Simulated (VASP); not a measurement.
Runs of VASP 6.6.1 on MoS2. The structure is trigonal, space group R-3m (No. 166). The conventional cell has a = 3.171 Å, b = 3.171 Å, c = 18.345 Å, α = 90.00°, β = 90.00°, γ = 120.00°. Mo (site symmetry -3m) has 6 S at 2.39 Å and 6 Mo at 3.17 Å within 3.2 Å. Within 3.2 Å of S (site symmetry 3m) lie 3 Mo at 2.39 Å and 6 S at 3.17 Å. 

```tsv
k mesh	gap on the mesh (eV)	pressure (GPa)	largest force (eV/Å)
6 × 6 × 6	none	7.8	0.93
5 × 5 × 5	none	7.7	0.88
4 × 4 × 4	none	8.7	0.73
8 × 8 × 8	none	7.8	0.98
3 × 3 × 3	none	(a)	0.41
```

Alike in all rows: task single point; level PBE; potentials or basis VASP PAW PBE potentials, release 64 (Mo_sv, S); no spin polarisation; cell as given; cutoff (eV) 500; smearing methfessel-paxton 0.15 eV.

Fill in the values left out.

(a) 8.4.

Caveats: some runs use coarse meshes; the cell stands under pressure (at least some runs).

A k mesh can miss the band edges, and the runs leave out spin-orbit coupling on Mo.

A gap of «none» marks levels without a gap at the run's occupations.

Time and hardware: 5 timed runs behind this (PBE single point; inputs of 3 atoms) took 20 s to 2.5 min of wall time each (median 41 s), on one MPI rank of Intel Xeon Platinum 8488C (Sapphire Rapids). Launch command: `mpirun -np 1 vasp_std > vasp.out`. The hosts were shared, so the times are rough.
